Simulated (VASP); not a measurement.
# Ge in VASP: single point with revPBE+D3(BJ)

Aim: the single point of Ge with revPBE+D3(BJ).

Everything below comes from runs of VASP 6.6.1. Logs are shortened: lines on timing, memory, paths and dates and some standing lists are left out, and cuts for length are marked.

## 1. The cell of the first run

The cell holds a sheet with vacuum, 2 atoms: a = 4.026 Å, b = 4.026 Å, c = 25.160 Å, α = 90.00°, β = 90.00°, γ = 120.00°.

## 2. Single point, revPBE+D3(BJ)

The input, INCAR:

```
SYSTEM = Ge
PREC = Accurate ; ENCUT = 410
EDIFF = 1E-6 ; ISMEAR = 0
SIGMA = 0.03 ; LREAL = .False.
LASPH = .True. ; NELM = 120
ALGO = Normal ; ISIF = 2
LWAVE = .False. ; LCHARG = .False.
LDIPOL = .True. ; IDIPOL = 3
DIPOL = 0.5 0.5 0.292 ; GGA = RE
IVDW = 12 ; NBANDS = 21
GGA_COMPAT = .False. ; NELMDL = -8
```

The input, KPOINTS:

```
Automatic mesh
0
Gamma
  12 12 1
  0 0 0
```

The input, POSCAR:

```
Ge
1.0
    4.0255251707      0.0000000000      0.0000000000
   -2.0127625853      3.4862070614      0.0000000000
    0.0000000000      0.0000000000     25.1599999975
Ge
2
Direct
    0.3333333333      0.6666666667      0.2778106077
    0.6666666667      0.3333333333      0.3056552111
```

Potentials or basis: VASP PAW PBE potentials, release 64 (Ge_d).

Started as:

```bash
$ cat potpaw_PBE.64/Ge_d/POTCAR > POTCAR
$ mpirun -np 1 vasp_std > vasp.out
```

OUTCAR:

```text
SYSTEM = Ge
   PREC = Accurate
   ENCUT = 410
   EDIFF = 1E-6
   ISMEAR = 0
   LREAL = .False.
   LASPH = .True.
   NELM = 120
   ISIF = 2
   GGA = RE
   IVDW = 12
   NELMDL = -8
 IVDW          = 12

 ion  position               nearest neighbor table
   1  0.333  0.667  0.278-   2 2.43   2 2.43   2 2.43
   2  0.667  0.333  0.306-   1 2.43   1 2.43   1 2.43

  LATTYP: Found a hexagonal cell.
 ALAT       =     4.0255251707
 C/A-ratio  =     6.2501161788

  Lattice vectors:

 A1 = (   4.0255251707,   0.0000000000,   0.0000000000)
 A2 = (  -2.0127625853,   3.4862070614,   0.0000000000)
 A3 = (   0.0000000000,   0.0000000000,  25.1599999975)

Analysis of symmetry for initial positions (statically):
=====================================================================
 Subroutine PRICEL returns:
 Original cell was already a primitive cell.

 Routine SETGRP: Setting up the symmetry group for a
 hexagonal supercell.

 Subroutine GETGRP returns: Found 12 space group operations
 (whereof  6 operations were pure point group operations)
 out of a pool of 24 trial point group operations.

The static configuration has the point symmetry C_3v.
 The point group associated with its full space group is D_3d.

Analysis of symmetry for dynamics (positions and initial velocities):
=====================================================================
 Subroutine PRICEL returns:
 Original cell was already a primitive cell.

 Routine SETGRP: Setting up the symmetry group for a
 hexagonal supercell.

 Subroutine GETGRP returns: Found 12 space group operations
 (whereof  6 operations were pure point group operations)
 out of a pool of 24 trial point group operations.

The dynamic configuration has the point symmetry C_3v.
 The point group associated with its full space group is D_3d.

 Subroutine INISYM returns: Found 12 space group operations
 (whereof  6 operations are pure point group operations),
 and found     1 'primitive' translations

----------------------------------------------------------------------------------------

                                     Primitive cell

  volume of cell :     353.0908

  direct lattice vectors                    reciprocal lattice vectors
     4.025525171  0.000000000  0.000000000     0.248414793  0.143422347  0.000000000
    -2.012762585  3.486207061  0.000000000     0.000000000  0.286844695  0.000000000
     0.000000000  0.000000000 25.159999998     0.000000000  0.000000000  0.039745628

  length of vectors
     4.025525171  4.025525171 25.159999998     0.286844695  0.286844695  0.039745628

  position of ions in fractional coordinates (direct lattice)
     0.333333333  0.666666667  0.277810608
     0.666666667  0.333333333  0.305655211

  ion indices of the primitive-cell ions
   primitive index   ion index
                 1           1
                 2           2

----------------------------------------------------------------------------------------

 KPOINTS: Automatic mesh

Automatic generation of k-mesh.
 Grid dimensions read from file:
 generate k-points for:   12   12    1

 Generating k-lattice:

  Cartesian coordinates                     Fractional coordinates (reciprocal lattice)
     0.020701233  0.011951862  0.000000000     0.083333333  0.000000000  0.000000000
     0.000000000  0.023903725  0.000000000     0.000000000  0.083333333  0.000000000
     0.000000000  0.000000000  0.039745628     0.000000000  0.000000000  1.000000000

  Length of vectors
     0.023903725  0.023903725  0.039745628

  Shift w.r.t. Gamma in fractional coordinates (k-lattice)
     0.000000000  0.000000000  0.000000000

 Subroutine IBZKPT returns following result:
 ===========================================

 Found     19 irreducible k-points:

 Following reciprocal coordinates:
            Coordinates               Weight
  0.000000  0.000000  0.000000      1.000000
  0.083333  0.000000  0.000000      6.000000
  0.166667 -0.000000  0.000000      6.000000
  0.250000  0.000000  0.000000      6.000000
  0.333333  0.000000  0.000000      6.000000
  0.416667 -0.000000  0.000000      6.000000
[... 11 lines left out ...]
  0.333333  0.250000  0.000000     12.000000
  0.333333  0.333333  0.000000      2.000000
   k-points           NKPTS =     19   k-points in BZ     NKDIM =     19   number of bands    NBANDS=     21
   number of dos      NEDOS =    301   number of ions     NIONS =      2
   total plane-waves  NPLWV = 131712
   dimension x,y,z NGX =    28 NGY =   28 NGZ =  168
   dimension x,y,z NGXF=    56 NGYF=   56 NGZF=  336
   ions per type =               2
   NGX,Y,Z   is equivalent  to a cutoff of  11.56, 11.56, 11.10 a.u.
   NGXF,Y,Z  is equivalent  to a cutoff of  23.13, 23.13, 22.20 a.u.
 SYSTEM =  Ge
   PREC   = accura    normal or accurate (medium, high low for compatibility)
   ISTART =      0    job   : 0-new  1-cont  2-samecut
   ICHARG =      2    charge: 1-file 2-atom 10-const
   ISPIN  =      1    spin polarized calculation?
   LNONCOLLINEAR =      F non collinear calculations
   LSORBIT =      F    spin-orbit coupling
   LASPH  =      T    aspherical Exc in radial PAW
   ENCUT  =  410.0 eV  30.13 Ry    5.49 a.u.   6.65  6.65 41.54*2*pi/ulx,y,z
   NELM   =    120;   NELMIN=  2; NELMDL= -8     # of ELM steps
   EDIFF  = 0.1E-05   stopping-criterion for ELM
   LREAL  =      F    real-space projection
   EDIFFG = 0.1E-04   stopping-criterion for IOM
   NSW    =      0    number of steps for IOM
   IBRION =     -1    ionic relax: 0-MD 1-quasi-New 2-CG
   NFREE  =      0    steps in history (QN), initial steepest desc. (CG)
   ISIF   =      2    stress and relaxation
   ISYM   =      2    0-nonsym 1-usesym 2-fastsym
   POTIM  = 0.5000    time-step for ionic-motion
   TEBEG  =    0.0;   TEEND  =   0.0 temperature during run
   PSTRESS=    0.0 pullay stress
   NELECT =      28.0000    total number of electrons
   NUPDOWN=      -1.0000    fix difference up-down
   EMIN   =  10.00;   EMAX   =-10.00  energy-range for DOS
   EFERMI =   0.00;   METHOD = LEGACY
   ISMEAR =     0;   SIGMA  =   0.03  broadening in eV -4-tet -1-fermi 0-gaus
   EFERMI_NEDOS =   21; number of points for ismear=-14 and -15
   IALGO  =     38    algorithm
   IMIX   =      4    mixing-type and parameters
     AMIX     =   0.40;   BMIX     =  1.00
     AMIX_MAG =   1.60;   BMIX_MAG =  1.00
  volume/ion in A,a.u.               =     176.55      1191.39
  Fermi-wavevector in a.u.,A,eV,Ry     =   0.703340  1.329120  6.730630  0.494687
  Thomas-Fermi vector in A             =   1.788284
   LORBIT       =      0    0 simple, 1 ext, 2 COOP (PROOUT), +10 PAW based schemes
   GGA     = RE    functional components
   LHFCALC =     F    Hartree Fock is set to
   AEXX    =    0.0000 exact exchange contribution
   IVDW    =    12    specifies the selected vdW correction
   LEPSILON=     F    determine dielectric tensor
   LRPA    =     F    only Hartree local field effects (RPA)
 non-spin polarized calculation
 Gauss-broadening in eV      SIGMA  =   0.03
  energy-cutoff  :      410.00
  volume of cell :      353.09
 maximum number of plane-waves:      6719
 NGX is ok and might be reduce to    28

 dipolmoment           0.000000      0.000000     -0.000002 electrons x Angstroem

 number of electron      27.9999990 magnetization

 dipolmoment           0.000000      0.000000      0.000000 electrons x Angstroem

 Free energy of the ion-electron system (eV)
  ---------------------------------------------------
  ext. energy  EPLUGINS =         0.00000000
  ---------------------------------------------------
  free energy    TOTEN  =        -7.61888307 eV

  energy without entropy =       -7.61841291  energy(sigma->0) =       -7.61864799

 E-fermi :  -3.2077     XC(G=0):  -1.8266

 val. band max:       -3.2077146042   @ k =   0.3333   0.3333   0.0000
 cond. band min:      -3.2077129930   @ k =   0.3333   0.3333   0.0000
 fundamental gap:      0.0000016112
 Fermi energy:        -3.2077137986

 k-point     1 :       0.0000    0.0000    0.0000
  band No.  band energies     occupation
      1     -27.7053      2.00000
      2     -27.7053      2.00000
      3     -27.6552      2.00000
      4     -27.6552      2.00000
      5     -27.6530      2.00000
      6     -27.5916      2.00000
[... 13 lines left out ...]
     20       1.1381      0.00000
     21       1.5959      0.00000

 k-point     2 :       0.0833    0.0000    0.0000
  band No.  band energies     occupation
      1     -27.7091      2.00000
      2     -27.7078      2.00000
      3     -27.6642      2.00000
      4     -27.6513      2.00000
      5     -27.6415      2.00000
      6     -27.5871      2.00000
[... 13 lines left out ...]
     20       1.2193      0.00000
     21       1.6575      0.00000

 k-point     3 :       0.1667   -0.0000    0.0000
  band No.  band energies     occupation
      1     -27.7164      2.00000
      2     -27.7129      2.00000
      3     -27.6736      2.00000
      4     -27.6426      2.00000
      5     -27.6289      2.00000
      6     -27.5741      2.00000
[... 13 lines left out ...]
     20       1.7512      0.00000
     21       1.8440      0.00000
[... 337 lines left out ...]
 k-point    18 :       0.3333    0.2500    0.0000
  band No.  band energies     occupation
      1     -27.7414      2.00000
      2     -27.7140      2.00000
      3     -27.7089      2.00000
      4     -27.6155      2.00000
      5     -27.5683      2.00000
      6     -27.5471      2.00000
[... 13 lines left out ...]
     20       3.8981      0.00000
     21       4.1074      0.00000

 k-point    19 :       0.3333    0.3333    0.0000
  band No.  band energies     occupation
      1     -27.7440      2.00000
      2     -27.7117      2.00000
      3     -27.7117      2.00000
      4     -27.6130      2.00000
      5     -27.5526      2.00000
      6     -27.5492      2.00000
[... 13 lines left out ...]
     20       3.6939      0.00000
     21       3.9457      0.00000

------------------------ aborting loop because EDIFF is reached ----------------------------------------

 vacuum level on the upper side and lower side of the slab       (xc-potential included)        -0.010        -0.010

 Edisp (eV)   -0.61157

 E8    (eV) :    -0.4490

  FORCE on cell =-STRESS in cart. coord.  units (eV):
  Direction    XX          YY          ZZ          XY          YZ          ZX
  --------------------------------------------------------------------------------------
  -------------------------------------------------------------------------------------
  Total      -0.13656    -0.13656    -0.11982    -0.00000     0.00000     0.00000
  in kB      -0.61965    -0.61965    -0.54369    -0.00000     0.00000     0.00000
  external pressure =       -0.59 kB  Pullay stress =        0.00 kB

 VOLUME and BASIS-vectors are now :
 -----------------------------------------------------------------------------
  energy-cutoff  :      410.00
  volume of cell :      353.09
      direct lattice vectors                 reciprocal lattice vectors
     4.025525171  0.000000000  0.000000000     0.248414793  0.143422347  0.000000000
    -2.012762585  3.486207061  0.000000000     0.000000000  0.286844695  0.000000000
     0.000000000  0.000000000 25.159999998     0.000000000  0.000000000  0.039745628

 POSITION                                       TOTAL-FORCE (eV/Angst)
 -----------------------------------------------------------------------------------
     -0.00000      2.32414      6.98971         0.000000      0.000000      0.002349
      2.01276      1.16207      7.69029        -0.000000      0.000000     -0.002349
 -----------------------------------------------------------------------------------
    total drift:                               -0.000000      0.000000     -0.000011

  FREE ENERGIE OF THE ION-ELECTRON SYSTEM (eV)
  ---------------------------------------------------
  free  energy   TOTEN  =        -8.2304485200 eV

  energy  without entropy=       -8.2299783620  energy(sigma->0) =       -8.23021344

 vacuum level on the upper side and lower side of the slab         1.159         1.159
```

It took 2.4 min on 1 thread of Intel Xeon 8481C, shared host; peak memory 0.38 GiB.

Results:

```
Free energy                : -8.2304 eV
Band gap on the k mesh     : zero (filled and empty bands touch)
Dispersion energy per atom : -0.306 eV
```

Forces on the atoms (eV/Å):
```
Ge   0.000  0.000  0.002
Ge   0.000  0.000 -0.002
```

Levels at points of the mesh, in eV from the Fermi level:
| k point | band 11 | band 12 | band 13 | band 14 | band 15 | band 16 | band 17 | band 18 |
| --- | --- | --- | --- | --- | --- | --- | --- | --- |
| (0.00, 0.00, 0.00) | -11.24 | -3.52 | -0.40 | -0.40 | 0.69 | 2.30 | 3.93 | 3.93 |
| (0.50, 0.00, 0.00) | -9.19 | -7.35 | -1.95 | -1.16 | 0.70 | 1.75 | 5.48 | 6.35 |

Caveat: the PAW data sets were made with another functional, which shifts forces and pressure a little.
